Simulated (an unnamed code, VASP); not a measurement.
**MgO: VASP beside the unnamed code**

The input INCAR:

```
PREC = Accurate
ENCUT = 600
EDIFF = 1E-6
ISMEAR = 0
SIGMA = 0.01
LREAL = False
LASPH = True
NELM = 120
ALGO = Normal
ISIF = 2
LWAVE = False
LCHARG = True
GGA = PE
LELF = True
LVHAR = True
NBANDS = 46
GGA_COMPAT = False
```

File KPOINTS:

```
Automatic mesh
0
Gamma
  2 2 2
```

POSCAR

```
MgO
1.0
    0.0000000000      4.2535896556     -4.2535896556
    4.2535896556      4.2535896556      0.0000000000
    4.2535896556      0.0000000000     -4.2535896556
Mg O
8 8
Direct
    0.5000000000      0.5000000000      0.0000000000
    0.5000000000      0.0000000000      0.0000000000
    1.0000000000      0.5000000000      0.0000000000
    1.0000000000      0.0000000000      0.0000000000
    0.5000000000      0.5000000000      0.5000000000
    0.5000000000      0.0000000000      0.5000000000
    1.0000000000      0.5000000000      0.5000000000
    1.0000000000      0.0000000000      0.5000000000
    0.2500000000      0.7500000000      0.2500000000
    0.2500000000      0.2500000000      0.2500000000
    0.7500000000      0.7500000000      0.2500000000
    0.7500000000      0.2500000000      0.2500000000
    0.2500000000      0.7500000000      0.7500000000
    0.2500000000      0.2500000000      0.7500000000
    0.7500000000      0.7500000000      0.7500000000
    0.7500000000      0.2500000000      0.7500000000
```

Input for the unnamed code:

```yaml
crystal:
  lattice:
    - [0.0, 4.2535896556, -4.2535896556]
    - [4.2535896556, 4.2535896556, 0.0]
    - [4.2535896556, 0.0, -4.2535896556]
  atoms:
    - { symbol: Mg, position: [0.5, 0.5, 0.0] }
    - { symbol: Mg, position: [0.5, 0.0, 0.0] }
    - { symbol: Mg, position: [1.0, 0.5, 0.0] }
    - { symbol: Mg, position: [1.0, 0.0, 0.0] }
    - { symbol: Mg, position: [0.5, 0.5, 0.5] }
    - { symbol: Mg, position: [0.5, 0.0, 0.5] }
    - { symbol: Mg, position: [1.0, 0.5, 0.5] }
    - { symbol: Mg, position: [1.0, 0.0, 0.5] }
    - { symbol: O, position: [0.25, 0.75, 0.25] }
    - { symbol: O, position: [0.25, 0.25, 0.25] }
    - { symbol: O, position: [0.75, 0.75, 0.25] }
    - { symbol: O, position: [0.75, 0.25, 0.25] }
    - { symbol: O, position: [0.25, 0.75, 0.75] }
    - { symbol: O, position: [0.25, 0.25, 0.75] }
    - { symbol: O, position: [0.75, 0.75, 0.75] }
    - { symbol: O, position: [0.75, 0.25, 0.75] }
basis:
  ecutwfc: 420
  xc_grid: 2
kpoints:
  mp_grid: { grid: [2, 2, 2], shift: [0.0, 0.0, 0.0] }
hamiltonian:
  xc: pbe
scf:
  occupations: { method: gaussian, width: 0.01 }
output:
  forces: true
  stress: true
  eigenvalues: true
  write_density: true
  write_potential: true
  elf: true
  volumetric_format: npy
```

Alike in both runs: task single point; functional PBE; k mesh 2 × 2 × 2; occupations gaussian, width 0.01 eV; no spin polarisation.

```csv
,VASP,unnamed code
version,VASP 6.6.1,unnamed code
potentials or method,"VASP PAW PBE potentials, release 64 (Mg, O)","scalar-relativistic, plane waves, PAW"
plane-wave cutoff (eV),600,420
valence electrons in the cell,64,128
```

|  | VASP | unnamed code | unnamed code less VASP |
| --- | --- | --- | --- |
| gap on the k mesh at the Fermi level (eV) | 4.44 | 4.45 | +0.015 |
| least direct gap on the mesh (eV) | 4.44 | 4.45 | +0.015 |
| pressure (GPa) | -0.9 | 0.1 | +0.97 |

With one functional, cell and mesh, what is left measures potentials, basis and numerics. VASP's potentials hold 64 valence electrons a cell and the unnamed code's 128, so a difference there can come from the potentials and not from the codes.

The k mesh is coarse, so the values compare programs but aren't converged.

Run times:

- unnamed code: 2.6 s of wall time on 4 threads of an AMD EPYC (Zen 3), started by `dft run input.yaml --threads 4 --pin off --max-ram 8192MiB --backend cpu --events-out ev --progress --plain --runs-dir out`.

Each time is that of a single run on a shared host, so it is rough. A time includes anything else that the run computed. The unnamed code was a development build. These times show the scale of the cost.
